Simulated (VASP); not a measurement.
# GaH (P6/mmm) in VASP: further runs, part 2 of 2

VASP 6.6.1. Earlier steps stand in the parts before.

### 4 Relaxation of cell and atoms, PBE

This run uses another cell than the first one, of 12.63 Å³/atom.

INCAR

```
SYSTEM = GaH
ALGO = Normal
EDIFF = 1E-7
EDIFFG = -0.08
ENCUT = 600
GGA = PE
IBRION = 2
ISIF = 3
ISMEAR = 0
LASPH = .True.
LCHARG = .False.
LREAL = .False.
LWAVE = .False.
NELM = 80
NSW = 36
PREC = Accurate
SIGMA = 0.15
```

KPOINTS

```
k-points
0
Gamma
  6 6 4
  0 0 0
```

POSCAR

```
GaH
1.0
    2.8981897200      0.0000000000      0.0000000000
   -1.4490948600      2.5099059200      0.0000000000
    0.0000000000      0.0000000000      3.4717548400
Ga H
1 1
Direct
    0.0000000000      0.0000000000      0.0000000000
    0.0000000000      0.0000000000      0.5000000000
```

Potentials or basis: VASP PAW PBE potentials, release 64 (Ga_d, H).

Command:

```sh
cat potpaw_PBE.64/Ga_d/POTCAR potpaw_PBE.64/H/POTCAR > POTCAR
mpirun -np 1 vasp_std > vasp.out
```

OUTCAR:

```text
SYSTEM = GaH
   EDIFF = 1E-7
   EDIFFG = -0.08
   ENCUT = 600
   GGA = PE
   IBRION = 2
   ISIF = 3
   ISMEAR = 0
   LASPH = .True.
   LREAL = .False.
   NELM = 80
   NSW = 36
   PREC = Accurate

 ion  position               nearest neighbor table
   1  0.000  0.000  0.000-   2 1.74   2 1.74
   2  0.000  0.000  0.500-   1 1.74   1 1.74

  LATTYP: Found a hexagonal cell.
 ALAT       =     2.8981897200
 C/A-ratio  =     1.1979046147

  Lattice vectors:

 A1 = (   2.8981897200,   0.0000000000,   0.0000000000)
 A2 = (  -1.4490948600,   2.5099059200,   0.0000000000)
 A3 = (   0.0000000000,   0.0000000000,   3.4717548400)

Analysis of symmetry for initial positions (statically):
=====================================================================
 Subroutine PRICEL returns:
 Original cell was already a primitive cell.
[... 180 lines left out ...]
      2     -11.3653      2.00000
      3     -11.3653      2.00000
      4     -11.1814      2.00000
      5     -11.1814      2.00000
      6      -7.2537      2.00000
      7       4.8927      0.00000
      8       5.7404      0.00000
      9      15.0753      0.00000
     10      15.0754      0.00000
     11      17.0566      0.00000
[... 421 lines left out ...]
--------------------------------------- Ionic step        5  -------------------------------------------

 number of electron      14.0000004 magnetization

 Free energy of the ion-electron system (eV)
  ---------------------------------------------------
  ext. energy  EPLUGINS =         0.00000000
  ---------------------------------------------------
  free energy    TOTEN  =        -5.85271077 eV

  energy without entropy =       -5.84687282  energy(sigma->0) =       -5.84979180

 E-fermi :   4.5770     XC(G=0): -10.3983

 val. band max:        3.8261350219   @ k =   0.3333  -0.0000   0.0000
 cond. band min:       4.5980615065   @ k =   0.5000   0.0000   0.2500
 fundamental gap:      0.7719264846
 Fermi energy:         4.5769738819

 k-point     1 :       0.0000    0.0000    0.0000
  band No.  band energies     occupation
      1     -11.1548      2.00000
      2     -10.8888      2.00000
      3     -10.8888      2.00000
      4     -10.6713      2.00000
      5     -10.6713      2.00000
      6      -7.1947      2.00000
      7       5.1705      0.00000
      8       5.8871      0.00000
      9      16.8180      0.00000
     10      16.8180      0.00000
     11      18.5870      0.00000
[... 307 lines left out ...]
  FREE ENERGIE OF THE ION-ELECTRON SYSTEM (eV)
  ---------------------------------------------------
  free  energy   TOTEN  =        -5.8527107725 eV

  energy  without entropy=       -5.8468728225  energy(sigma->0) =       -5.84979180

 reached required accuracy - stopping structural energy minimisation
```

Wall time 42 s (1 thread of Intel Xeon 8259CL, shared host); peak memory 0.15 GiB.

What came out:

| Quantity | Value |
| --- | --- |
| Free energy | -5.8527 eV |
| Relaxed volume | 11.80 Å³/atom |
| Relaxed cell | a = 2.805 Å, b = 2.805 Å, c = 3.464 Å, α = 90.00°, β = 90.00°, γ = 120.00° |
| Space group after relaxing (to 0.1 Å) | P6/mmm (No. 191) |
| Energy gained by relaxing | 10.9 meV/atom |
| Ionic steps | 5 |
| Pressure after relaxing | 0.1 GPa |
| Band gap on the k mesh | zero (bands 7 and 8 overlap by 3.15 eV) |

The path:
```
step  energy change (eV)  largest force (eV/Å)  pressure (GPa)  volume (Å³)
   1              0.0000                0.0000           -2.61        25.25
   2             -0.0159                0.0000           -1.62        24.51
   3             -0.0213                0.0000           -0.59        23.84
   4             -0.0213                0.0000           -0.49        23.79
   5             -0.0218                0.0000            0.10        23.60
```

Final structure:
```cif
data_structure
_symmetry_space_group_name_H-M 'P 1'
_symmetry_Int_Tables_number 1
_cell_length_a 2.8045
_cell_length_b 2.8045
_cell_length_c 3.4643
_cell_angle_alpha 90.000
_cell_angle_beta 90.000
_cell_angle_gamma 120.000
_cell_volume 23.60
loop_
_atom_site_label
_atom_site_type_symbol
_atom_site_fract_x
_atom_site_fract_y
_atom_site_fract_z
_atom_site_occupancy
Ga1 Ga 0.00000 0.00000 0.00000 1
H1 H 0.00000 0.00000 0.50000 1
```

Levels at points of the mesh, in eV from the Fermi level:
| k point | band 4 | band 5 | band 6 | band 7 | band 8 | band 9 | band 10 | band 11 |
| --- | --- | --- | --- | --- | --- | --- | --- | --- |
| (0.00, 0.00, 0.00) | -15.25 | -15.25 | -11.77 | 0.59 | 1.31 | 12.24 | 12.24 | 14.01 |
| (0.50, 0.00, 0.00) | -15.29 | -15.16 | -6.85 | -3.71 | 4.51 | 5.82 | 7.24 | 10.31 |
| (0.00, 0.00, 0.50) | -15.26 | -15.26 | -9.11 | -8.07 | 10.72 | 13.80 | 13.81 | 17.52 |
| (0.50, 0.00, 0.50) | -15.27 | -15.16 | -5.06 | -2.85 | -2.40 | 3.45 | 8.63 | 12.56 |

Caveat: the k points lie up to 0.45 Å⁻¹ apart in the final cell, too coarse for converged energies and pressures of a metal.

### 5 Summary

```tsv
task	cell	k mesh	cutoff (eV)	gap on the mesh (eV)	pressure (GPa)	relaxed volume (Å³/atom)
single point	a = 2.807, b = 2.807, c = 3.469 Å, angles 90.0, 90.0, 120.0°, 2 atoms	6 × 6 × 4	520	none	-0.1	-
relaxation of cell and atoms	relaxed from a = 2.268, b = 2.268, c = 7.131 Å, angles 90.0, 90.0, 120.0°, 2 atoms	7 × 7 × 2	600	none	0.1	12.86
relaxation of cell and atoms	relaxed from a = 2.898, b = 2.898, c = 3.472 Å, angles 90.0, 90.0, 120.0°, 2 atoms	6 × 6 × 4	600	none	0.1	11.80
```

Alike in all rows: level PBE; potentials or basis VASP PAW PBE potentials, release 64 (Ga_d, H); no spin polarisation; smearing gaussian 0.15 eV.

Caveats: all runs use coarse meshes; the volume moved by over 15 % at a fixed basis, so the end points are rough (at least some runs).

Total energies depend on the potentials used, so only differences within one code and one set of settings carry meaning.

The gap in the log of VASP goes by the Fermi energy; the results here count the filled bands.